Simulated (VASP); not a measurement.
# TlZn6 (Pm-3m) in VASP: a series of runs, part 2 of 2

VASP 6.6.1.

### Step 5. Relaxation of cell and atoms, PBE

Input file INCAR:

```
PREC     = Accurate       # precision mode
ENCUT    = 500            # plane-wave cutoff, eV
EDIFF    = 1E-7           # SCF threshold, eV
ISMEAR   = 0              # smearing method
SIGMA    = 0.1            # smearing width, eV
LREAL    = F              # projectors in reciprocal space
LASPH    = T              # aspherical terms in the spheres
NELM     = 120            # most SCF steps
ALGO     = Normal         # electronic algorithm
ISIF     = 3              # what is computed and relaxed
LWAVE    = F              # write WAVECAR
LCHARG   = F              # write CHGCAR
GGA      = PE             # functional
IBRION   = 2              # ionic algorithm
NSW      = 90             # ionic steps
EDIFFG   = -0.04          # ionic threshold
GGA_COMPAT= F            
NELMIN   = 4
```

Input file KPOINTS:

```
Automatic mesh
0
Gamma
  4 4 4
```

Input file POSCAR:

```
TlZn6
1.0
    4.8371991900      0.0000000000      0.0000000000
    0.0000000000      4.8371991900      0.0000000000
    0.0000000000      0.0000000000      4.8371991900
Zn Tl
6 1
Direct
    0.2070000000      0.5000000000      0.5000000000
    0.5000000000      0.2070000000      0.5000000000
    0.7930000000      0.5000000000      0.5000000000
    0.5000000000      0.7930000000      0.5000000000
    0.5000000000      0.5000000000      0.2070000000
    0.5000000000      0.5000000000      0.7930000000
    0.0000000000      0.0000000000      0.0000000000
```

The run is started by

```bash
$ cat potpaw_PBE.64/Zn/POTCAR potpaw_PBE.64/Tl_d/POTCAR > POTCAR
$ mpirun -np 1 vasp_std > vasp.out
```

Run time: 8.2 min. Hardware: 1 thread of Intel Xeon Platinum 8559C (Emerald Rapids), shared host; peak memory 0.23 GiB.

Results (log left out):

- Free energy: -5.1175 eV
- Relaxed volume: 32.07 Å³/atom
- Relaxed cell: a = 6.078 Å, b = 6.078 Å, c = 6.078 Å, α = 90.00°, β = 90.00°, γ = 90.00°
- Space group after relaxing (to 0.05 Å): Pm-3m (No. 221)
- Energy gained by relaxing: 2247.0 meV/atom
- Ionic steps: 14
- Pressure after relaxing: 0.0 GPa
- Largest force after relaxing: 0.015 eV/Å

Forces on the atoms (eV/Å):
```
Zn   0.015  0.000  0.000
Zn   0.000  0.015  0.000
Zn  -0.015  0.000  0.000
Zn   0.000 -0.015  0.000
Zn   0.000  0.000  0.015
Zn   0.000  0.000 -0.015
Tl   0.000  0.000  0.000
```

Step by step:
```csv
step,energy change (eV),largest force (eV/Å),pressure (GPa),volume (Å³)
1,0.0000,11.5219,84.68,113.18
2,80.1174,141.1111,78.94,318.81
3,0.6378,26.3816,41.63,159.72
4,-1.8479,22.0648,43.53,147.28
5,-3.4656,15.5386,53.33,128.96
6,-15.0119,0.5297,-3.13,283.20
7,-15.4254,1.5887,0.59,220.36
8,-15.4902,1.1705,-0.70,235.82
9,-15.4896,1.2293,-0.51,233.25
10,-15.6327,0.8452,0.05,223.78
11,-15.6840,0.2967,1.00,212.94
12,-15.6856,0.3874,0.83,214.52
13,-15.7127,0.2347,0.49,218.21
14,-15.7293,0.0148,-0.02,224.51
```

Final structure:
```yaml
crystal:
  lattice:
    - [6.07776, 0.00000, 0.00000]
    - [0.00000, 6.07776, 0.00000]
    - [0.00000, 0.00000, 6.07776]
  atoms:
    - { symbol: Zn, position: [0.19386, 0.50000, 0.50000] }
    - { symbol: Zn, position: [0.50000, 0.19386, 0.50000] }
    - { symbol: Zn, position: [0.80614, 0.50000, 0.50000] }
    - { symbol: Zn, position: [0.50000, 0.80614, 0.50000] }
    - { symbol: Zn, position: [0.50000, 0.50000, 0.19386] }
    - { symbol: Zn, position: [0.50000, 0.50000, 0.80614] }
    - { symbol: Tl, position: [0.00000, 0.00000, 0.00000] }
```

Levels at points of the mesh, in eV from the Fermi level:
| k point | band 40 | band 41 | band 42 | band 43 | band 44 | band 45 | band 46 | band 47 |
| --- | --- | --- | --- | --- | --- | --- | --- | --- |
| (0.00, 0.00, 0.00) | -2.59 | -2.59 | -2.59 | -1.03 | 1.79 | 1.79 | 1.79 | 2.44 |
| (0.50, 0.00, 0.00) | -2.18 | -2.18 | -1.89 | 0.23 | 0.23 | 1.36 | 1.91 | 2.43 |
| (0.50, 0.50, 0.00) | -2.14 | -1.83 | -0.07 | 0.86 | 0.86 | 0.99 | 0.99 | 1.59 |
| (0.50, 0.50, 0.50) | -4.22 | -1.06 | -1.06 | -1.06 | 2.21 | 2.21 | 2.21 | 3.34 |

Caveat: the volume moved by over 15 % at a fixed basis, so the end points are rough; spin-orbit coupling is left out, which moves the levels of the heavy elements.

### Step 6. Single point, PBE

This run uses another cell than the first one, of 31.48 Å³/atom, 1.947 times its volume.

Input file INCAR:

```
SYSTEM = TlZn6
  PREC = Accurate
  ENCUT = 500
  EDIFF = 1E-6
  ISMEAR = 0
  SIGMA = 0.1
  LREAL = .False.
  LASPH = .True.
  NELM = 120
  ALGO = Normal
  ISIF = 2
  LWAVE = .False.
  LCHARG = .False.
  GGA = PE
  NBANDS = 52
  GGA_COMPAT = .False.
```

Input file KPOINTS:

```
Automatic mesh
0
Gamma
  6 6 6
  0 0 0
```

Input file POSCAR:

```
TlZn6
1.0
    6.0404079124      0.0000000000      0.0000000000
    0.0000000000      6.0404079124      0.0000000000
    0.0000000000      0.0000000000      6.0404079124
Zn Tl
6 1
Direct
    0.1950607409      0.5000000000      0.5000000000
    0.5000000000      0.1950607409      0.5000000000
    0.8049392591      0.5000000000      0.5000000000
    0.5000000000      0.8049392591      0.5000000000
    0.5000000000      0.5000000000      0.1950607409
    0.5000000000      0.5000000000      0.8049392591
    0.0000000000      0.0000000000      0.0000000000
```

Potentials or basis: VASP PAW PBE potentials, release 64 (Zn, Tl_d).

The run is started by

```bash
$ cat potpaw_PBE.64/Zn/POTCAR potpaw_PBE.64/Tl_d/POTCAR > POTCAR
$ mpirun -np 1 vasp_std > vasp.out
```

Wall time 2.1 min (1 thread of Intel Xeon Platinum 8559C (Emerald Rapids), shared host); peak memory 0.41 GiB.

The run converged. Its results:

```
Free energy   : -5.6378 eV
Pressure      : 0.1 GPa
Largest force : 0.009 eV/Å
```

Forces on the atoms (eV/Å):
```
Zn  -0.009  0.000  0.000
Zn   0.000 -0.009  0.000
Zn   0.009  0.000  0.000
Zn   0.000  0.009  0.000
Zn   0.000  0.000 -0.009
Zn   0.000  0.000  0.009
Tl   0.000  0.000  0.000
```

Levels at points of the mesh, in eV from the Fermi level:
```csv
k point,band 41,band 42,band 43,band 44,band 45,band 46
"(0.00, 0.00, 0.00)",-2.69,-2.69,-1.14,1.82,1.82,1.82
"(0.50, 0.00, 0.00)",-2.28,-1.99,0.17,0.17,1.31,1.94
"(0.50, 0.50, 0.00)",-1.91,-0.15,0.78,0.78,0.96,0.96
"(0.50, 0.50, 0.50)",-1.15,-1.15,-1.15,2.15,2.15,2.15
```

Caveat: spin-orbit coupling is left out, which moves the levels of the heavy elements.

### Step 7. The runs side by side

```csv
task,cell,k mesh,gap on the mesh (eV),pressure (GPa),largest force (eV/Å)
single point,"a = 4.837 Å, 7 atoms",4 × 4 × 4,none,84.6,11.52
single point,"a = 6.040 Å, 7 atoms",4 × 4 × 4,none,0.5,0.16
single point,"a = 6.080 Å, 7 atoms",4 × 4 × 4,none,0.1,-
relaxation of cell and atoms,"relaxed from a = 4.837 Å, 7 atoms",4 × 4 × 4,none,0.0,0.01
single point,"a = 6.040 Å, 7 atoms",6 × 6 × 6,none,0.1,0.01
```

Alike in all rows: level PBE; potentials or basis VASP PAW PBE potentials, release 64 (Zn, Tl_d); no spin polarisation; cutoff (eV) 500; smearing gaussian 0.1 eV.

Caveats: spin-orbit coupling is left out, which moves the levels of the heavy elements; forces of over 1 eV/Å act on the atoms, so gaps and moduli don't describe the material at rest (some runs); the volume moved by over 15 % at a fixed basis, so the end points are rough (some runs).

Absolute energies hang on the potentials; compare differences alone.
